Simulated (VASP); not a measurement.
# ZrS2 in VASP: a series of runs, part 2 of 2

VASP 6.6.1. The steps go on from the part before.

### Step 4. Single point, PBE+D3(BJ)

File INCAR:

```
PREC = Accurate ; ENCUT = 400
EDIFF = 1E-6 ; ISMEAR = 0
SIGMA = 0.02 ; LREAL = F
LASPH = T ; NELM = 120
ALGO = Normal ; ISIF = 2
LWAVE = F ; LCHARG = T
LDIPOL = T ; IDIPOL = 3
DIPOL = 0.5 0.5 0.500 ; GGA = PE
IVDW = 12 ; LELF = T
LVHAR = T ; LVACPOTAV = T
NBANDS = 19 ; GGA_COMPAT = F
NELMDL = -8
```

File KPOINTS:

```
Automatic mesh
0
Gamma
  9 9 1
```

File POSCAR:

```
ZrS2
1.0
    3.5880000000      0.0000000000      0.0000000000
   -1.7940000000      3.1072991488      0.0000000000
    0.0000000000      0.0000000000     32.0000000000
Zr S
1 2
Direct
    0.0000000000      0.0000000000      0.5000000000
    0.3333333333      0.6666666667      0.5426250000
    0.6666666667      0.3333333333      0.4573750000
```

Potentials or basis: VASP PAW PBE potentials, release 64 (Zr_sv, S).

Launch:

```
> cat potpaw_PBE.64/Zr_sv/POTCAR potpaw_PBE.64/S/POTCAR > POTCAR
> mpirun -np 1 vasp_std > vasp.out
```

OUTCAR:

```text
PREC = Accurate
   ENCUT = 400
   EDIFF = 1E-6
   ISMEAR = 0
   LREAL = F
   LASPH = T
   NELM = 120
   ISIF = 2
   GGA = PE
   IVDW = 12
   NELMDL = -8
 IVDW          = 12

 ion  position               nearest neighbor table
   1  0.000  0.000  0.500-   2 2.48   3 2.48   3 2.48   2 2.48   3 2.48   2 2.48
   2  0.333  0.667  0.543-   1 2.48   1 2.48   1 2.48
   3  0.667  0.333  0.457-   1 2.48   1 2.48   1 2.48

  LATTYP: Found a hexagonal cell.
 ALAT       =     3.5880000000
 C/A-ratio  =     8.9186176143

  Lattice vectors:

 A1 = (   3.5880000000,   0.0000000000,   0.0000000000)
 A2 = (  -1.7940000000,   3.1072991488,   0.0000000000)
 A3 = (   0.0000000000,   0.0000000000,  32.0000000000)

Analysis of symmetry for initial positions (statically):
=====================================================================
 Subroutine PRICEL returns:
 Original cell was already a primitive cell.

 Routine SETGRP: Setting up the symmetry group for a
 hexagonal supercell.

 Subroutine GETGRP returns: Found 12 space group operations
 (whereof 12 operations were pure point group operations)
 out of a pool of 24 trial point group operations.

The static configuration has the point symmetry D_3d.

Analysis of symmetry for dynamics (positions and initial velocities):
=====================================================================
 Subroutine PRICEL returns:
 Original cell was already a primitive cell.

 Routine SETGRP: Setting up the symmetry group for a
 hexagonal supercell.

 Subroutine GETGRP returns: Found 12 space group operations
 (whereof 12 operations were pure point group operations)
 out of a pool of 24 trial point group operations.

The dynamic configuration has the point symmetry D_3d.

 Subroutine INISYM returns: Found 12 space group operations
 (whereof 12 operations are pure point group operations),
[... 103 lines left out ...]
   IMIX   =      4    mixing-type and parameters
     AMIX     =   0.40;   BMIX     =  1.00
     AMIX_MAG =   1.60;   BMIX_MAG =  1.00
  volume/ion in A,a.u.               =     118.92       802.53
  Fermi-wavevector in a.u.,A,eV,Ry     =   0.665810  1.258198  6.031497  0.443302
  Thomas-Fermi vector in A             =   1.739919
   LORBIT       =      0    0 simple, 1 ext, 2 COOP (PROOUT), +10 PAW based schemes
   GGA     = PE    functional components
   LHFCALC =     F    Hartree Fock is set to
   AEXX    =    0.0000 exact exchange contribution
   IVDW    =    12    specifies the selected vdW correction
   LEPSILON=     F    determine dielectric tensor
   LRPA    =     F    only Hartree local field effects (RPA)
 non-spin polarized calculation
 Gauss-broadening in eV      SIGMA  =   0.02
  energy-cutoff  :      400.00
  volume of cell :      356.77
 maximum number of plane-waves:      6510
 NGX is ok and might be reduce to    24
   NGX = 11   NGY = 11   NGZ =105

 number of electron      24.0000006 magnetization

 dipolmoment           0.000000      0.000000     -0.000000 electrons x Angstroem

 Free energy of the ion-electron system (eV)
  ---------------------------------------------------
  ext. energy  EPLUGINS =         0.00000000
  ---------------------------------------------------
  free energy    TOTEN  =       -21.17515353 eV

  energy without entropy =      -21.17515353  energy(sigma->0) =      -21.17515353

 E-fermi :  -4.0748     XC(G=0):  -2.0837

 val. band max:       -4.2645602423   @ k =   0.0000   0.0000   0.0000
 cond. band min:      -2.9537040171   @ k =   0.4444   0.0000   0.0000
 fundamental gap:      1.3108562252
 Fermi energy:        -4.0748323741

 k-point     1 :       0.0000    0.0000    0.0000
  band No.  band energies     occupation
      1     -52.7969      2.00000
      2     -30.9553      2.00000
      3     -30.7515      2.00000
      4     -30.7515      2.00000
      5     -17.0475      2.00000
      6     -15.5716      2.00000
[... 241 lines left out ...]
      6     -15.6782      2.00000
[... 11 lines left out ...]
     18       4.8219      0.00000
     19       4.8226      0.00000

------------------------ aborting loop because EDIFF is reached ----------------------------------------

 Edisp (eV)   -0.77830

 E8    (eV) :    -0.3532

  FORCE on cell =-STRESS in cart. coord.  units (eV):
  Direction    XX          YY          ZZ          XY          YZ          ZX
  --------------------------------------------------------------------------------------
  -------------------------------------------------------------------------------------
  Total       3.97580     3.97580     4.23519     0.00000     0.00000     0.00000
  in kB      17.85459    17.85459    19.01945     0.00000     0.00000     0.00000
  external pressure =       18.24 kB  Pullay stress =        0.00 kB

 VOLUME and BASIS-vectors are now :
 -----------------------------------------------------------------------------
  energy-cutoff  :      400.00
  volume of cell :      356.77
      direct lattice vectors                 reciprocal lattice vectors
     3.588000000  0.000000000  0.000000000     0.278706800  0.160911446  0.000000000
    -1.794000000  3.107299149  0.000000000     0.000000000  0.321822893  0.000000000
     0.000000000  0.000000000 32.000000000     0.000000000  0.000000000  0.031250000

 POSITION                                       TOTAL-FORCE (eV/Angst)
 -----------------------------------------------------------------------------------
      0.00000      0.00000     16.00000         0.000000      0.000000      0.000000
     -0.00000      2.07153     17.36400        -0.000000     -0.000000      1.571584
      1.79400      1.03577     14.63600         0.000000      0.000000     -1.571584
 -----------------------------------------------------------------------------------
    total drift:                               -0.000000      0.000000      0.000000

  FREE ENERGIE OF THE ION-ELECTRON SYSTEM (eV)
  ---------------------------------------------------
  free  energy   TOTEN  =       -21.9534496094 eV

  energy  without entropy=      -21.9534496094  energy(sigma->0) =      -21.95344961

 vacuum level on the upper side and lower side of the slab         2.048         2.048
```

It took 74 s on 1 thread of Intel Xeon 8481C, shared host; peak memory 0.36 GiB.

Results:

- Free energy: -21.9534 eV
- Largest force: 1.572 eV/Å
- Band gap on the k mesh: 1.31 eV (least direct gap 1.68 eV)
- Dispersion energy per atom: -0.259 eV

Forces on the atoms (eV/Å):
```
Zr   0.000  0.000  0.000
S    0.000  0.000  1.572
S    0.000  0.000 -1.572
```

Levels at points of the mesh, in eV from the valence-band top:
| k point | band 8 | band 9 | band 10 | band 11 | band 12 | band 13 | band 14 | band 15 | band 16 | band 17 |
| --- | --- | --- | --- | --- | --- | --- | --- | --- | --- | --- |
| (0.00, 0.00, 0.00) | -3.07 | -3.07 | -0.90 | 0.00 | 0.00 | 1.68 | 1.68 | 2.97 | 5.66 | 5.87 |

### Step 5. The runs side by side

| cell | gap on the mesh (eV) | largest force (eV/Å) |
| --- | --- | --- |
| a = 3.588, b = 3.588, c = 32.000 Å, angles 90.0, 90.0, 120.0°, 3 atoms, atomic positions A | 1.01 | 0.35 |
| a = 3.467, b = 3.467, c = 32.000 Å, angles 90.0, 90.0, 120.0°, 3 atoms, atomic positions B | 0.50 | 0.26 |
| a = 3.588, b = 3.588, c = 32.000 Å, angles 90.0, 90.0, 120.0°, 3 atoms, atomic positions C | 1.31 | 1.57 |

Alike in all rows: task single point; level PBE+D3(BJ); potentials or basis VASP PAW PBE potentials, release 64 (Zr_sv, S); no spin polarisation; k mesh 9 × 9 × 1; cutoff (eV) 400; smearing gaussian 0.02 eV.

Caveats: semilocal functionals underestimate gaps, and a narrow one can read as zero (at least some runs).

Absolute energies hang on the potentials; compare differences alone.
